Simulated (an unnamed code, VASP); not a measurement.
# One calculation of TiH2, two programs

Contents of POSCAR:

```
TiH2
1.0
   -1.5974602250      1.5974602250      2.0867573090
    1.5974602250     -1.5974602250      2.0867573090
    1.5974602250      1.5974602250     -2.0867573090
Ti H
1 2
Direct
    0.0000000000      0.0000000000      0.0000000000
    0.7500000000      0.2500000000      0.5000000000
    0.2500000000      0.7500000000      0.5000000000
```

INCAR.step1

```
SYSTEM = TiH2
PREC = Accurate ; ENCUT = 520
ISMEAR = 0 ; SIGMA = 0.1
LREAL = .False. ; LASPH = .True.
NELM = 60 ; NBANDS = 14
GGA = PE ; ALGO = Normal
EDIFF = 1E-4 ; LWAVE = .True.
LCHARG = .False.
```

File INCAR.step2:

```
SYSTEM = TiH2
PREC = Accurate ; ENCUT = 520
EDIFF = 1E-7 ; ISMEAR = 0
SIGMA = 0.1 ; LREAL = .False.
LASPH = .True. ; NELM = 60
ALGO = Normal ; ISIF = 2
LWAVE = .False. ; LCHARG = .False.
METAGGA = R2SCAN ; LMIXTAU = .True.
NBANDS = 14 ; ISTART = 1
```

The input KPOINTS:

```
Automatic mesh
0
Gamma
  18 18 18
  0 0 0
```

Input for the unnamed code:

```yaml
crystal:
  lattice:
    - [-1.597460225, 1.597460225, 2.086757309]
    - [1.597460225, -1.597460225, 2.086757309]
    - [1.597460225, 1.597460225, -2.086757309]
  atoms:
    - { symbol: Ti, position: [0.0, 0.0, 0.0] }
    - { symbol: H, position: [0.75, 0.25, 0.5] }
    - { symbol: H, position: [0.25, 0.75, 0.5] }
basis:
  ecutwfc: 500
kpoints:
  mp_grid: { grid: [18, 18, 18] }
  band_path:
    path:
      - [[0.0, 0.0, 0.0], [0.0, 0.0, 0.5], [0.25, 0.25, 0.25], [0.0, 0.5, 0.0], [0.0, 0.0, 0.0], [0.5, 0.5, -0.5], [0.39650628, 0.60349372, -0.39650628]]
      - [[-0.39650628, 0.39650628, 0.39650628], [0.0, 0.0, 0.0]]
      - [[0.0, 0.0, 0.5], [-0.29301255, 0.29301255, 0.5]]
      - [[0.5, 0.5, -0.29301255], [0.5, 0.5, -0.5]]
    npoints: 14
hamiltonian:
  xc: r2scan
scf:
  occupations: { method: gaussian, width: 0.1 }
  n_extra_bands: 7
output:
  forces: true
  stress: true
  eigenvalues: true
  populations: true
  dos: { projected: true, de: 0.02, nscf_kmesh: { grid: [27, 27, 27] } }
  bader: true
  write_density: true
  write_potential: true
  elf: true
  volumetric_format: npy
```

Alike in both runs: task single point; functional r2SCAN; k mesh 18 × 18 × 18; occupations gaussian, width 0.1 eV; no spin polarisation.

|  | VASP | unnamed code |
| --- | --- | --- |
| version | VASP 6.6.1 | unnamed code |
| potentials or method | VASP PAW PBE potentials, release 64 (Ti_sv, H) | scalar-relativistic, plane waves, PAW |
| plane-wave cutoff (eV) | 520 | 500 |
| valence electrons in the cell | 14 | 14 |

The unnamed code gave:

- gap on the k mesh at the Fermi level (eV): none
- pressure (GPa): 0.0
- traceless stress, the component that is largest in VASP (GPa): -0.01

Task: What did VASP give for the same quantities?

Result: gap on the k mesh at the Fermi level (eV): none; pressure (GPa): 0.5; traceless stress, the component that is largest in VASP (GPa): -0.08.

VASP's potentials were made for PBE, not for r2SCAN. A gap of «none» marks a metal or a gap that the smearing closes. The functional is the same, so the differences come from potentials, cutoffs and numerics.

Time and hardware:

|  | unnamed code | VASP |
| --- | --- | --- |
| wall time | 47 s | not given |
| run on | 1 thread | 1 core |
| processor | Arm Neoverse V2 | AMD EPYC 7R43 (Zen 3) |
| launch command | `dft run input.yaml --threads 1 --pin off --max-ram 2560MiB --backend cpu --events-out ev --progress --plain --runs-dir out` | `mpirun -np 1 vasp_std > vasp.out` |

Each run was timed once on a host shared with other jobs, which can slow it. A time includes anything else that the run computed. The unnamed code was a development build. These times show the scale of the cost.
